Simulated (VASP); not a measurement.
# Nb4H in VASP: notebook

The runs below take Nb4H through relaxation of the atoms, with PBE.

Program: VASP 6.6.1. These are calculated values, not measurements. Logs are shortened: lines on timing, memory, paths and dates and some standing lists are left out, and cuts for length are marked.

**1. The cell of the first run**

The cell holds a slab with vacuum, 5 atoms: a = 2.983 Å, b = 4.218 Å, c = 19.813 Å, α = 90.00°, β = 90.00°, γ = 90.00°.

**2. Relaxation of the atoms, PBE**

The input, INCAR:

```
PREC = Accurate ; ENCUT = 520
EDIFF = 1E-6 ; ISMEAR = 0
SIGMA = 0.1 ; LREAL = F
LASPH = T ; NELM = 80
ALGO = Normal ; ISIF = 2
LWAVE = F ; LCHARG = F
LDIPOL = T ; IDIPOL = 3
DIPOL = 0.5 0.5 0.350 ; GGA = PE
IBRION = 2 ; NSW = 36
EDIFFG = -0.025 ; KPAR = 4
```

The input, KPOINTS:

```
Automatic mesh
0
Gamma
  9 6 1
```

The input, POSCAR:

```
Nb4H
1.0
    2.9829001615      0.0000000000      0.0000000000
    0.0000000000      4.2184578637      0.0000000000
    0.0000000000      0.0000000000     19.8127690725
Nb H
4 1
Selective dynamics
Direct
    0.5000000000      0.5000000000      0.2018900026  F F F
    0.0000000000      0.0000000000      0.2771672178  F F F
    0.5000000000      0.5000000000      0.3569599732  F F F
    0.0000000000      0.0000000000      0.4195662425  F F F
    0.3333333333      0.1000000000      0.4938786462  F F T
```

Potentials or basis: VASP PAW PBE potentials, release 64 (Nb_sv, H).

Started as:

```bash
cat potpaw_PBE.64/Nb_sv/POTCAR potpaw_PBE.64/H/POTCAR > POTCAR
mpirun -np 4 vasp_std > vasp.out
```

OUTCAR:

```text
PREC = Accurate
   ENCUT = 520
   EDIFF = 1E-6
   ISMEAR = 0
   LREAL = F
   LASPH = T
   NELM = 80
   ISIF = 2
   GGA = PE
   IBRION = 2
   NSW = 36
   EDIFFG = -0.025

 ion  position               nearest neighbor table
   1  0.500  0.500  0.202-   2 2.98   2 2.98   2 2.98   2 2.98
   2  0.000  0.000  0.277-   4 2.82   1 2.98   1 2.98   1 2.98   1 2.98   3 3.03   3 3.03   3 3.03
                             3 3.03
   3  0.500  0.500  0.357-   4 2.87   4 2.87   4 2.87   4 2.87   2 3.03   2 3.03   2 3.03   2 3.03

   4  0.000  0.000  0.420-   5 1.83   2 2.82   3 2.87   3 2.87   3 2.87   3 2.87
   5  0.333  0.100  0.494-   4 1.83

  LATTYP: Found a simple orthorhombic cell.
 ALAT       =     2.9829001615
 B/A-ratio  =     1.4142135624
 C/A-ratio  =     6.6421160615

  Lattice vectors:

 A1 = (   2.9829001615,   0.0000000000,   0.0000000000)
 A2 = (   0.0000000000,   4.2184578637,   0.0000000000)
 A3 = (   0.0000000000,   0.0000000000,  19.8127690725)

Analysis of symmetry for initial positions (statically):
=====================================================================
 Subroutine PRICEL returns:
 Original cell was already a primitive cell.

 Routine SETGRP: Setting up the symmetry group for a
 simple orthorhombic supercell.

 Subroutine GETGRP returns: Found  1 space group operations
 (whereof  1 operations were pure point group operations)
 out of a pool of  8 trial point group operations.

The static configuration has the point symmetry C_1 .

Analysis of symmetry for dynamics (positions and initial velocities):
=====================================================================
 Subroutine PRICEL returns:
 Original cell was already a primitive cell.

 Routine SETGRP: Setting up the symmetry group for a
 simple orthorhombic supercell.

 Subroutine GETGRP returns: Found  1 space group operations
 (whereof  1 operations were pure point group operations)
 out of a pool of  8 trial point group operations.

The dynamic configuration has the point symmetry C_1 .

Analysis of constrained symmetry for selective dynamics:
=====================================================================
 Subroutine PRICEL returns:
 Original cell was already a primitive cell.

 Routine SETGRP: Setting up the symmetry group for a
 simple orthorhombic supercell.

 Subroutine GETGRP returns: Found  1 space group operations
 (whereof  1 operations were pure point group operations)
 out of a pool of  8 trial point group operations.

The constrained configuration has the point symmetry C_1 .

 Subroutine INISYM returns: Found  1 space group operations
 (whereof  1 operations are pure point group operations),
 and found     1 'primitive' translations

----------------------------------------------------------------------------------------

                                     Primitive cell

  volume of cell :     249.3088

  direct lattice vectors                    reciprocal lattice vectors
     2.982900161  0.000000000  0.000000000     0.335244207  0.000000000  0.000000000
     0.000000000  4.218457864  0.000000000     0.000000000  0.237053452  0.000000000
     0.000000000  0.000000000 19.812769073     0.000000000  0.000000000  0.050472501

  length of vectors
     2.982900161  4.218457864 19.812769073     0.335244207  0.237053452  0.050472501

  position of ions in fractional coordinates (direct lattice)
     0.500000000  0.500000000  0.201890003
     0.000000000  0.000000000  0.277167218
     0.500000000  0.500000000  0.356959973
     0.000000000  0.000000000  0.419566242
     0.333333333  0.100000000  0.493878646

  ion indices of the primitive-cell ions
   primitive index   ion index
                 1           1
                 2           2
                 3           3
                 4           4
                 5           5

----------------------------------------------------------------------------------------

 KPOINTS: Automatic mesh

Automatic generation of k-mesh.
 Grid dimensions read from file:
 generate k-points for:    9    6    1

 Generating k-lattice:

  Cartesian coordinates                     Fractional coordinates (reciprocal lattice)
     0.037249356  0.000000000  0.000000000     0.111111111  0.000000000  0.000000000
     0.000000000  0.039508909  0.000000000     0.000000000  0.166666667  0.000000000
     0.000000000  0.000000000  0.050472501     0.000000000  0.000000000  1.000000000

  Length of vectors
     0.037249356  0.039508909  0.050472501

  Shift w.r.t. Gamma in fractional coordinates (k-lattice)
     0.000000000  0.000000000  0.000000000

 Subroutine IBZKPT returns following result:
 ===========================================

 Found     28 irreducible k-points:

 Following reciprocal coordinates:
            Coordinates               Weight
  0.000000  0.000000  0.000000      1.000000
  0.111111  0.000000  0.000000      2.000000
  0.222222  0.000000  0.000000      2.000000
  0.333333  0.000000  0.000000      2.000000
  0.444444  0.000000  0.000000      2.000000
  0.000000  0.166667  0.000000      2.000000
[... 16 lines left out ...]
  0.444444 -0.333333  0.000000      2.000000
  0.000000  0.500000  0.000000      1.000000
 [... further k-points ...]
   k-points           NKPTS =     28   k-points in BZ     NKDIM =     28   number of bands    NBANDS=     31
   number of dos      NEDOS =    301   number of ions     NIONS =      5
   total plane-waves  NPLWV = 115200
   dimension x,y,z NGX =    24 NGY =   32 NGZ =  150
   dimension x,y,z NGXF=    48 NGYF=   64 NGZF=  300
   ions per type =               4   1
   NGX,Y,Z   is equivalent  to a cutoff of  13.38, 12.61, 12.59 a.u.
   NGXF,Y,Z  is equivalent  to a cutoff of  26.75, 25.22, 25.17 a.u.
 SYSTEM =  unknown system
   PREC   = accura    normal or accurate (medium, high low for compatibility)
   ISTART =      0    job   : 0-new  1-cont  2-samecut
   ICHARG =      2    charge: 1-file 2-atom 10-const
   ISPIN  =      1    spin polarized calculation?
   LNONCOLLINEAR =      F non collinear calculations
   LSORBIT =      F    spin-orbit coupling
   LASPH  =      T    aspherical Exc in radial PAW
   ENCUT  =  520.0 eV  38.22 Ry    6.18 a.u.   5.55  7.84 36.84*2*pi/ulx,y,z
   NELM   =     80;   NELMIN=  2; NELMDL= -5     # of ELM steps
   EDIFF  = 0.1E-05   stopping-criterion for ELM
   LREAL  =      F    real-space projection
   EDIFFG = -.3E-01   stopping-criterion for IOM
   NSW    =     36    number of steps for IOM
   IBRION =      2    ionic relax: 0-MD 1-quasi-New 2-CG
   NFREE  =      1    steps in history (QN), initial steepest desc. (CG)
   ISIF   =      2    stress and relaxation
   ISYM   =      2    0-nonsym 1-usesym 2-fastsym
   POTIM  = 0.5000    time-step for ionic-motion
   TEBEG  =    0.0;   TEEND  =   0.0 temperature during run
   PSTRESS=    0.0 pullay stress
   NELECT =      53.0000    total number of electrons
   NUPDOWN=      -1.0000    fix difference up-down
   EMIN   =  10.00;   EMAX   =-10.00  energy-range for DOS
   EFERMI =   0.00;   METHOD = LEGACY
   ISMEAR =     0;   SIGMA  =   0.10  broadening in eV -4-tet -1-fermi 0-gaus
   EFERMI_NEDOS =   21; number of points for ismear=-14 and -15
   IALGO  =     38    algorithm
   IMIX   =      4    mixing-type and parameters
     AMIX     =   0.40;   BMIX     =  1.00
     AMIX_MAG =   1.60;   BMIX_MAG =  1.00
  volume/ion in A,a.u.               =      49.86       336.48
  Fermi-wavevector in a.u.,A,eV,Ry     =   0.977059  1.846374 12.988732  0.954645
  Thomas-Fermi vector in A             =   2.107727
   LORBIT       =      0    0 simple, 1 ext, 2 COOP (PROOUT), +10 PAW based schemes
   GGA     = PE    functional components
   LHFCALC =     F    Hartree Fock is set to
   AEXX    =    0.0000 exact exchange contribution
   IVDW    =     0    specifies the selected vdW correction
   LEPSILON=     F    determine dielectric tensor
   LRPA    =     F    only Hartree local field effects (RPA)
 conjugate gradient relaxation of ions
 non-spin polarized calculation
 Gauss-broadening in eV      SIGMA  =   0.10
  energy-cutoff  :      520.00
  volume of cell :      249.31
 maximum number of plane-waves:      6753
 NGX is ok and might be reduce to    24

 dipolmoment           0.000000      0.000000     -0.102708 electrons x Angstroem

--------------------------------------- Ionic step        1  -------------------------------------------

 number of electron      53.0000006 magnetization

 Free energy of the ion-electron system (eV)
  ---------------------------------------------------
  ext. energy  EPLUGINS =         0.00000000
  ---------------------------------------------------
  free energy    TOTEN  =       -39.78834422 eV

  energy without entropy =      -39.74576426  energy(sigma->0) =      -39.76705424

------------------------ aborting loop because EDIFF is reached ----------------------------------------

  FORCE on cell =-STRESS in cart. coord.  units (eV):
  Direction    XX          YY          ZZ          XY          YZ          ZX
  --------------------------------------------------------------------------------------
  -------------------------------------------------------------------------------------
  Total       -5.5516324     -4.6872569     -1.0921418      0.3275918      0.1502889      1.2747631
  in kB      -35.6774392    -30.1225498     -7.0186242      2.1052609      0.9658280      8.1922358
  external PRESSURE =     -24.2728711 kB  Pullay stress =       0.0000000 kB
[... 63 lines left out ...]
  energy  without entropy=      -39.7458997712  energy(sigma->0) =      -39.76719305

--------------------------------------- Ionic step        3  -------------------------------------------

 number of electron      53.0000006 magnetization

 dipolmoment           0.000000      0.000000      0.124036 electrons x Angstroem

 Free energy of the ion-electron system (eV)
  ---------------------------------------------------
  ext. energy  EPLUGINS =         0.00000000
  ---------------------------------------------------
  free energy    TOTEN  =       -39.78860632 eV

  energy without entropy =      -39.74603052  energy(sigma->0) =      -39.76731842

 E-fermi :   0.2753     XC(G=0):  -4.8950

 val. band max:        0.2703122443   @ k =   0.1111   0.1667   0.0000
 cond. band min:       0.2788528535   @ k =   0.4444   0.1667   0.0000
 fundamental gap:      0.0085406093
 Fermi energy:         0.2753225667

 k-point     1 :       0.0000    0.0000    0.0000
  band No.  band energies     occupation
      1     -54.6881      2.00000
      2     -54.5097      2.00000
      3     -54.4048      2.00000
      4     -54.2482      2.00000
      5     -31.0186      2.00000
      6     -30.8737      2.00000
[... 805 lines left out ...]
     30       0.9198      0.00000
     31       1.0708      0.00000

 [... further k-points ...]

------------------------ aborting loop because EDIFF is reached ----------------------------------------

 vacuum level on the upper side and lower side of the slab       (xc-potential included)         0.859        -0.878

  FORCE on cell =-STRESS in cart. coord.  units (eV):
  Direction    XX          YY          ZZ          XY          YZ          ZX
  --------------------------------------------------------------------------------------
  -------------------------------------------------------------------------------------
  Total       -5.5088584     -4.6813688     -1.0021392      0.3430470      0.1734421      1.3171371
  in kB      -35.4025532    -30.0847102     -6.4402247      2.2045837      1.1146219      8.4645513
  external PRESSURE =     -23.9758293 kB  Pullay stress =       0.0000000 kB

 VOLUME and BASIS-vectors are now :
 -----------------------------------------------------------------------------
  energy-cutoff  :      520.00
  volume of cell :      249.31
      direct lattice vectors                 reciprocal lattice vectors
     2.982900161  0.000000000  0.000000000     0.335244207  0.000000000  0.000000000
     0.000000000  4.218457864  0.000000000     0.000000000  0.237053452  0.000000000
     0.000000000  0.000000000 19.812769073     0.000000000  0.000000000  0.050472501
[... 11 lines left out ...]
  FREE ENERGIE OF THE ION-ELECTRON SYSTEM (eV)
  ---------------------------------------------------
  free  energy   TOTEN  =       -39.7886063170 eV

  energy  without entropy=      -39.7460305172  energy(sigma->0) =      -39.76731842

 reached required accuracy - stopping structural energy minimisation

 vacuum level on the upper side and lower side of the slab         5.650         3.867
```

Wall time 4.3 min (4 MPI ranks of AMD EPYC 7R13 (Zen 3), shared host); peak memory 0.42 GiB.

Results:

```
Free energy               : -39.7886 eV
Energy gained by relaxing : 0.1 meV/atom
Ionic steps               : 3
Band gap on the k mesh    : zero (an odd number of electrons rules out a gap without spin polarisation)
```

The path:
```
step  energy change (eV)  largest force on free atoms (eV/Å)  pressure (GPa)
   1              0.0000                              0.0591           -2.43
   2             -0.0001                              0.0398           -2.42
   3             -0.0003                              0.0013           -2.40
```

Final structure:
```
CELL_PARAMETERS angstrom
2.98290 0.00000 0.00000
0.00000 4.21846 0.00000
0.00000 0.00000 19.81277
ATOMIC_POSITIONS crystal
Nb 0.50000 0.50000 0.20189
Nb 0.00000 0.00000 0.27717
Nb 0.50000 0.50000 0.35696
Nb 0.00000 0.00000 0.41957
H 0.33333 0.10000 0.49344
```

Levels at points of the mesh, in eV from the Fermi level:
```tsv
k point	band 23	band 24	band 25	band 26	band 27	band 28	band 29	band 30
(0.00, 0.00, 0.00)	-1.29	-0.87	-0.45	-0.20	0.30	0.36	0.42	0.76
(0.00, 0.50, 0.00)	-1.15	-0.49	-0.17	0.29	0.31	0.37	0.51	0.64
```

(Part 1 of 2 ends here.)

The gap in the log of VASP goes by the Fermi energy; the results here count the filled bands.